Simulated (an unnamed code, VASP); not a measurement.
## One calculation of TePb3Se2, two programs

The input INCAR:

```
PREC = Accurate
ENCUT = 520
EDIFF = 1E-6
ISMEAR = 0
SIGMA = 0.1
LREAL = False
LASPH = True
NELM = 100
ALGO = Normal
ISIF = 2
LWAVE = False
LCHARG = False
GGA = PE
NBANDS = 39
```

KPOINTS

```
regular mesh
0
Gamma
  6 6 2
```

The input POSCAR:

```
TePb3Se2
1.0
    4.4270304400      0.0000000000      0.0000000000
   -2.2135152200      3.8339208200      0.0000000000
    0.0000000000      0.0000000000     10.8439656500
Te Pb Se
1 3 2
Direct
    0.0000000000      0.0000000000      0.5000000000
    0.3333333300      0.6666666700      0.6666666700
    0.6666666700      0.3333333300      0.3333333300
    0.0000000000      0.0000000000      0.0000000000
    0.3333333300      0.6666666700      0.1666666700
    0.6666666700      0.3333333300      0.8333333300
```

Input for the unnamed code:

```yaml
crystal:
  lattice:
    - [4.42703044, 0.0, 0.0]
    - [-2.21351522, 3.83392082, 0.0]
    - [0.0, 0.0, 10.84396565]
  atoms:
    - { symbol: Te, position: [0.0, 0.0, 0.5] }
    - { symbol: Pb, position: [0.33333333, 0.66666667, 0.66666667] }
    - { symbol: Pb, position: [0.66666667, 0.33333333, 0.33333333] }
    - { symbol: Pb, position: [0.0, 0.0, 0.0] }
    - { symbol: Se, position: [0.33333333, 0.66666667, 0.16666667] }
    - { symbol: Se, position: [0.66666667, 0.33333333, 0.83333333] }
basis:
  ecutwfc: 420
kpoints:
  mp_grid: { grid: [6, 6, 2] }
hamiltonian:
  xc: pbe
scf:
  occupations: { method: gaussian, width: 0.1 }
  lower_state_search: "off"
output:
  forces: true
  stress: true
  eigenvalues: true
```

Alike in both runs: task single point; functional PBE; k mesh 6 × 6 × 2; occupations gaussian, width 0.1 eV; no spin polarisation.

|  | VASP | unnamed code |
| --- | --- | --- |
| version | VASP 6.6.1 | unnamed code |
| potentials or method | VASP PAW PBE potentials, release 64 (Te, Pb_d, Se) | scalar-relativistic, plane waves, PAW |
| plane-wave cutoff (eV) | 520 | 420 |
| valence electrons in the cell | 60 | 90 |

VASP gave:

```
gap on the k mesh at the Fermi level (eV) : 0.46
least direct gap on the mesh (eV)         : 0.47
pressure (GPa)                            : 1.9
rms of the force components (eV/Å)        : 0.289
```

Q: Estimate the unnamed code's values.

A: gap on the k mesh at the Fermi level (eV): 0.46; least direct gap on the mesh (eV): 0.47; pressure (GPa): 2.0; rms of the force components (eV/Å): 0.289.

Atom by atom the forces differ by 0.000 eV/Å (rms over components). With one functional, cell and mesh, what is left measures potentials, basis and numerics. VASP's potentials hold 60 valence electrons a cell and the unnamed code's 90, so a difference there can come from the potentials and not from the codes.

Spin-orbit coupling is off throughout.

Run times:

|  | unnamed code | VASP |
| --- | --- | --- |
| wall time | 8.5 s | not given |
| run on | 1 thread | 1 core |
| processor | Intel Xeon Platinum 8259CL (Skylake/Cascade Lake) | Intel Xeon Platinum 8175M (Skylake/Cascade Lake) |
| launch command | `dft run input.yaml --threads 1 --pin off --max-ram 2560MiB --backend cpu --events-out ev --progress --plain --runs-dir out` | `mpirun -np 1 vasp_std > vasp.out` |

Each time is that of a single run on a host shared with other jobs, which can slow it. A run may also have computed things that aren't shown. The unnamed code was a development build.
